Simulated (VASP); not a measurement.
# ZrS2 in VASP: single point with PBEsol+D4

Aim: the single point of ZrS2 with PBEsol+D4.

Program: VASP 6.6.1. These are calculated values, not measurements. Logs are shortened: lines on timing, memory, paths and dates and some standing lists are left out, and cuts for length are marked.

### Step 1. The cell of the first run

The cell holds a slab with vacuum, 9 atoms: a = 6.324 Å, b = 6.324 Å, c = 24.300 Å, α = 90.00°, β = 90.00°, γ = 120.00°.

### Step 2. Single point, PBEsol+D4

File INCAR:

```
ALGO = Normal
DIPOL = 0.5 0.5 0.632
EDIFF = 1E-7
ENCUT = 520
GGA = PS
IDIPOL = 3
ISIF = 2
ISMEAR = 0
IVDW = 13
LASPH = True
LCHARG = False
LDIPOL = True
LREAL = False
LWAVE = False
NBANDS = 46
NELM = 100
PREC = Accurate
SIGMA = 0.04
```

File KPOINTS:

```
k-points
0
Gamma
  6 6 1
```

File POSCAR:

```
ZrS2
1.0
    6.3242736569      0.0000000000      0.0000000000
   -3.1621368284      5.4769816474      0.0000000000
    0.0000000000      0.0000000000     24.3000000000
S Zr
6 3
Direct
    0.6666670000      0.6666670000      0.5728118234
    0.3351347928      0.9981047880      0.5728021697
    1.0036783625      0.3350961741      0.5727959187
    0.3351595766      0.3318278589      0.6910356094
    1.0003568749      0.6666058038      0.6910337472
    0.6699507786      1.0014329176      0.6910350955
    0.3351492332      0.6666184166      0.6330071866
    0.0018233675     -0.0000365842      0.6315512004
    0.6684839673      0.3332829439      0.6314348816
```

Potentials or basis: VASP PAW PBE potentials, release 64 (S, Zr_sv).

Command:

```console
$ cat potpaw_PBE.64/S/POTCAR potpaw_PBE.64/Zr_sv/POTCAR > POTCAR
$ mpirun -np 1 vasp_std > vasp.out
```

OUTCAR:

```text
EDIFF = 1E-7
   ENCUT = 520
   GGA = PS
   ISIF = 2
   ISMEAR = 0
   IVDW = 13
   LASPH = True
   LREAL = False
   NELM = 100
   PREC = Accurate

 ion  position               nearest neighbor table
   1  0.667  0.667  0.573-   9 2.55   8 2.55   7 2.56
   2  0.335  0.998  0.573-   9 2.55   8 2.55   7 2.56
   3  0.004  0.335  0.573-   9 2.55   8 2.55   7 2.56
   4  0.335  0.332  0.691-   7 2.54   8 2.55   9 2.55
   5  0.000  0.667  0.691-   7 2.54   8 2.55   9 2.55
   6  0.670  0.001  0.691-   7 2.54   8 2.55   9 2.55
   7  0.335  0.667  0.633-   5 2.54   4 2.54   6 2.54   1 2.56   2 2.56   3 2.56   8 3.65   9 3.65
                             9 3.65   8 3.65   8 3.65   9 3.65
   8  0.002  1.000  0.632-   1 2.55   3 2.55   2 2.55   4 2.55   6 2.55   5 2.55   9 3.65   9 3.65
                             9 3.65   7 3.65   7 3.65   7 3.65
   9  0.668  0.333  0.631-   2 2.55   1 2.55   3 2.55   6 2.55   5 2.55   4 2.55   8 3.65   8 3.65
                             8 3.65   7 3.65   7 3.65   7 3.65

  LATTYP: Found a hexagonal cell.
 ALAT       =     6.3242736569
 C/A-ratio  =     3.8423384753

  Lattice vectors:

 A1 = (   6.3242736569,   0.0000000000,   0.0000000000)
 A2 = (  -3.1621368284,   5.4769816474,   0.0000000000)
 A3 = (   0.0000000000,   0.0000000000,  24.3000000000)

Analysis of symmetry for initial positions (statically):
=====================================================================
 Subroutine PRICEL returns:
 Original cell was already a primitive cell.

 Routine SETGRP: Setting up the symmetry group for a
 hexagonal supercell.

 Subroutine GETGRP returns: Found  1 space group operations
 (whereof  1 operations were pure point group operations)
 out of a pool of 24 trial point group operations.

The static configuration has the point symmetry C_1 .

Analysis of symmetry for dynamics (positions and initial velocities):
=====================================================================
 Subroutine PRICEL returns:
 Original cell was already a primitive cell.

 Routine SETGRP: Setting up the symmetry group for a
 hexagonal supercell.

 Subroutine GETGRP returns: Found  1 space group operations
 (whereof  1 operations were pure point group operations)
 out of a pool of 24 trial point group operations.

The dynamic configuration has the point symmetry C_1 .

 Subroutine INISYM returns: Found  1 space group operations
 (whereof  1 operations are pure point group operations),
 and found     1 'primitive' translations

----------------------------------------------------------------------------------------

                                     Primitive cell

  volume of cell :     841.7017

  direct lattice vectors                    reciprocal lattice vectors
     6.324273657  0.000000000  0.000000000     0.158120925  0.091291159  0.000000000
    -3.162136828  5.476981647  0.000000000     0.000000000  0.182582317  0.000000000
     0.000000000  0.000000000 24.300000000     0.000000000  0.000000000  0.041152263

  length of vectors
     6.324273657  6.324273657 24.300000000     0.182582317  0.182582317  0.041152263

  position of ions in fractional coordinates (direct lattice)
     0.666667000  0.666667000  0.572811823
     0.335134793  0.998104788  0.572802170
     0.003678362  0.335096174  0.572795919
     0.335159577  0.331827859  0.691035609
     0.000356875  0.666605804  0.691033747
     0.669950779  0.001432918  0.691035095
     0.335149233  0.666618417  0.633007187
     0.001823368  0.999963416  0.631551200
     0.668483967  0.333282944  0.631434882

  ion indices of the primitive-cell ions
   primitive index   ion index
                 1           1
                 2           2
                 3           3
                 4           4
                 5           5
                 6           6
                 7           7
                 8           8
                 9           9

----------------------------------------------------------------------------------------

 KPOINTS: k-points

Automatic generation of k-mesh.
 Grid dimensions read from file:
 generate k-points for:    6    6    1

 Generating k-lattice:

  Cartesian coordinates                     Fractional coordinates (reciprocal lattice)
     0.026353487  0.015215193  0.000000000     0.166666667  0.000000000  0.000000000
     0.000000000  0.030430386  0.000000000     0.000000000  0.166666667  0.000000000
     0.000000000  0.000000000  0.041152263     0.000000000  0.000000000  1.000000000

  Length of vectors
     0.030430386  0.030430386  0.041152263

  Shift w.r.t. Gamma in fractional coordinates (k-lattice)
     0.000000000  0.000000000  0.000000000

 Subroutine IBZKPT returns following result:
 ===========================================

 Found     20 irreducible k-points:

 Following reciprocal coordinates:
            Coordinates               Weight
  0.000000  0.000000  0.000000      1.000000
  0.166667 -0.000000  0.000000      2.000000
  0.000000  0.166667  0.000000      2.000000
 -0.166667  0.166667  0.000000      2.000000
  0.333333 -0.000000  0.000000      2.000000
  0.000000  0.333333  0.000000      2.000000
[... 12 lines left out ...]
  0.500000 -0.166667  0.000000      2.000000
  0.333333  0.333333  0.000000      2.000000
   k-points           NKPTS =     20   k-points in BZ     NKDIM =     20   number of bands    NBANDS=     46
   number of dos      NEDOS =    301   number of ions     NIONS =      9
   total plane-waves  NPLWV = 442368
   dimension x,y,z NGX =    48 NGY =   48 NGZ =  192
   dimension x,y,z NGXF=    96 NGYF=   96 NGZF=  384
   ions per type =               6   3
   NGX,Y,Z   is equivalent  to a cutoff of  12.62, 12.62, 13.14 a.u.
   NGXF,Y,Z  is equivalent  to a cutoff of  25.24, 25.24, 26.27 a.u.
 SYSTEM =  unknown system
   PREC   = accura    normal or accurate (medium, high low for compatibility)
   ISTART =      0    job   : 0-new  1-cont  2-samecut
   ICHARG =      2    charge: 1-file 2-atom 10-const
   ISPIN  =      1    spin polarized calculation?
   LNONCOLLINEAR =      F non collinear calculations
   LSORBIT =      F    spin-orbit coupling
   LASPH  =      T    aspherical Exc in radial PAW
   ENCUT  =  520.0 eV  38.22 Ry    6.18 a.u.  11.76 11.76 45.18*2*pi/ulx,y,z
   NELM   =    100;   NELMIN=  2; NELMDL= -5     # of ELM steps
   EDIFF  = 0.1E-06   stopping-criterion for ELM
   LREAL  =      F    real-space projection
   EDIFFG = 0.1E-05   stopping-criterion for IOM
   NSW    =      0    number of steps for IOM
   IBRION =     -1    ionic relax: 0-MD 1-quasi-New 2-CG
   NFREE  =      0    steps in history (QN), initial steepest desc. (CG)
   ISIF   =      2    stress and relaxation
   ISYM   =      2    0-nonsym 1-usesym 2-fastsym
   POTIM  = 0.5000    time-step for ionic-motion
   TEBEG  =    0.0;   TEEND  =   0.0 temperature during run
   PSTRESS=    0.0 pullay stress
   NELECT =      72.0000    total number of electrons
   NUPDOWN=      -1.0000    fix difference up-down
   EMIN   =  10.00;   EMAX   =-10.00  energy-range for DOS
   EFERMI =   0.00;   METHOD = LEGACY
   ISMEAR =     0;   SIGMA  =   0.04  broadening in eV -4-tet -1-fermi 0-gaus
   EFERMI_NEDOS =   21; number of points for ismear=-14 and -15
   IALGO  =     38    algorithm
   IMIX   =      4    mixing-type and parameters
     AMIX     =   0.40;   BMIX     =  1.00
     AMIX_MAG =   1.60;   BMIX_MAG =  1.00
  volume/ion in A,a.u.               =      93.52       631.12
  Fermi-wavevector in a.u.,A,eV,Ry     =   0.721328  1.363113  7.079307  0.520314
  Thomas-Fermi vector in A             =   1.811008
   LORBIT       =      0    0 simple, 1 ext, 2 COOP (PROOUT), +10 PAW based schemes
   GGA     = PS    functional components
   LHFCALC =     F    Hartree Fock is set to
   AEXX    =    0.0000 exact exchange contribution
   IVDW    =    13    specifies the selected vdW correction
   LEPSILON=     F    determine dielectric tensor
   LRPA    =     F    only Hartree local field effects (RPA)
 non-spin polarized calculation
 Gauss-broadening in eV      SIGMA  =   0.04
  energy-cutoff  :      520.00
  volume of cell :      841.70
 maximum number of plane-waves:     22728
   NGX = 23   NGY = 23   NGZ = 91

 number of electron      71.9999999 magnetization

 dipolmoment           0.000000      0.000000     -0.002308 electrons x Angstroem

 Free energy of the ion-electron system (eV)
  ---------------------------------------------------
  ext. energy  EPLUGINS =         0.00000000
  ---------------------------------------------------
  free energy    TOTEN  =       -67.55357432 eV

  energy without entropy =      -67.55357432  energy(sigma->0) =      -67.55357432

 E-fermi :  -3.5738     XC(G=0):  -2.7212

 val. band max:       -3.7719821844   @ k =   0.0000   0.0000   0.0000
 cond. band min:      -2.6654789486   @ k =   0.5000   0.5000   0.0000
 fundamental gap:      1.1065032359
 Fermi energy:        -3.5738348360

 k-point     1 :       0.0000    0.0000    0.0000
  band No.  band energies     occupation
      1     -52.4682      2.00000
      2     -52.4468      2.00000
      3     -52.4414      2.00000
      4     -30.6146      2.00000
      5     -30.6146      2.00000
      6     -30.6108      2.00000
[... 38 lines left out ...]
     45      -0.5759      0.00000
     46       1.6035      0.00000

 k-point     2 :       0.1667   -0.0000    0.0000
  band No.  band energies     occupation
      1     -52.4664      2.00000
      2     -52.4477      2.00000
      3     -52.4422      2.00000
      4     -30.6585      2.00000
      5     -30.6459      2.00000
      6     -30.5781      2.00000
[... 874 lines left out ...]
 k-point    20 :       0.3333    0.3333    0.0000
  band No.  band energies     occupation
      1     -52.4549      2.00000
      2     -52.4544      2.00000
      3     -52.4472      2.00000
      4     -30.6346      2.00000
      5     -30.6319      2.00000
      6     -30.6317      2.00000
[... 38 lines left out ...]
     45      -0.2813      0.00000
     46       1.4934      0.00000

------------------------ aborting loop because EDIFF is reached ----------------------------------------

 vacuum level on the upper side and lower side of the slab       (xc-potential included)        -0.078        -0.066

  DFT-D4 for vdW energy calculation

  Edisp (eV):   -0.90140

  FORCE on cell =-STRESS in cart. coord.  units (eV):
  Direction    XX          YY          ZZ          XY          YZ          ZX
  --------------------------------------------------------------------------------------
  -------------------------------------------------------------------------------------
  Total      -1.69959    -1.69887     0.05380    -0.00004     0.00008     0.00080
  in kB      -3.23516    -3.23380     0.10240    -0.00007     0.00016     0.00152
  external pressure =       -2.12 kB  Pullay stress =        0.00 kB

 VOLUME and BASIS-vectors are now :
 -----------------------------------------------------------------------------
  energy-cutoff  :      520.00
  volume of cell :      841.70
      direct lattice vectors                 reciprocal lattice vectors
     6.324273657  0.000000000  0.000000000     0.158120925  0.091291159  0.000000000
    -3.162136828  5.476981647  0.000000000     0.000000000  0.182582317  0.000000000
     0.000000000  0.000000000 24.300000000     0.000000000  0.000000000  0.041152263

 POSITION                                       TOTAL-FORCE (eV/Angst)
 -----------------------------------------------------------------------------------
      2.10809      3.65132     13.91933         0.026790      0.001290     -0.001506
     -1.03666      5.46660     13.91909        -0.015206      0.021950      0.000201
     -1.03636      1.83532     13.91894        -0.012181     -0.023299      0.001309
      1.07036      1.81742     16.79217         0.003224      0.001477      0.030537
     -2.10564      3.65099     16.79212        -0.000434     -0.003125      0.030636
      4.23242      0.00785     16.79215        -0.002658      0.001639      0.030616
      0.01164      3.65106     15.38207        -0.000342     -0.000027     -0.041447
     -3.15049      5.47678     15.34669         0.000308     -0.000022     -0.029589
      3.17379      1.82538     15.34387         0.000499      0.000117     -0.020757
 -----------------------------------------------------------------------------------
    total drift:                                0.000009      0.000001      0.000179

  FREE ENERGIE OF THE ION-ELECTRON SYSTEM (eV)
  ---------------------------------------------------
  free  energy   TOTEN  =       -68.4549755384 eV

  energy  without entropy=      -68.4549755384  energy(sigma->0) =      -68.45497554

 vacuum level on the upper side and lower side of the slab         2.553         2.566
```

It took 21 min on 1 thread of Intel Xeon Platinum 8488C (Sapphire Rapids), shared host; peak memory 1.2 GiB.

Results:

* Free energy: -68.4550 eV
* Largest force: 0.041 eV/Å
* Band gap on the k mesh: 1.11 eV
* Dispersion energy per atom: -0.100 eV

Forces in eV/Å, atoms in the order of the input:
```
S    0.027  0.001 -0.002
S   -0.015  0.022  0.000
S   -0.012 -0.023  0.001
S    0.003  0.001  0.031
S    0.000 -0.003  0.031
S   -0.003  0.002  0.031
Zr   0.000  0.000 -0.041
Zr   0.000  0.000 -0.030
Zr   0.000  0.000 -0.021
```

Caveat: the PAW data sets were made with another functional, which shifts forces and pressure a little.
